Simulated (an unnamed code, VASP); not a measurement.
**One calculation of Hf3TiN4, two programs**

```
CELL_PARAMETERS angstrom
4.53493 0.00000 0.00000
0.00000 4.53493 0.00000
0.00000 0.00000 4.53493
ATOMIC_POSITIONS crystal
Hf 0.50000 0.00000 0.00000
Hf 0.00000 0.00000 0.50000
Hf 0.00000 0.50000 0.00000
Ti 0.50000 0.50000 0.50000
N 0.00000 0.50000 0.50000
N 0.50000 0.50000 0.00000
N 0.00000 0.00000 0.00000
N 0.50000 0.00000 0.50000
```

Alike in both runs: task single point; functional PBE; k mesh 8 × 8 × 8; occupations gaussian, width 0.1 eV; no spin polarisation.

```csv
,VASP,unnamed code
version,VASP 6.6.1,unnamed code
potentials or method,"VASP PAW PBE potentials, release 64 (Hf_pv, Ti_sv, N)","scalar-relativistic, plane waves, PAW"
plane-wave cutoff (eV),520,420
valence electrons in the cell,62,110
```

|  | VASP | unnamed code | unnamed code less VASP |
| --- | --- | --- | --- |
| gap on the k mesh at the Fermi level (eV) | none | none | - |
| pressure (GPa) | -9.0 | -7.3 | +1.73 |

A gap of «none» marks a metal or a gap that the smearing closes. VASP's potentials hold 62 valence electrons a cell and the unnamed code's 110, so a difference there can come from the potentials and not from the codes.

Spin-orbit coupling is off throughout.

How long it took:

|  | VASP | unnamed code |
| --- | --- | --- |
| wall time | not given | 4.2 s |
| run on | 1 core | 4 threads |
| processor | Intel Xeon Platinum 8124M (Skylake/Cascade Lake) | Arm Neoverse V1 |
| launch command | `mpirun -np 1 vasp_std > vasp.out` | `dft run input.yaml --threads 4 --pin off --max-ram 8192MiB --backend cpu --events-out ev --progress --plain --runs-dir out` |

Each run was timed once on a shared host, so it is rough. A time includes anything else that the run computed. The unnamed code was a development build.
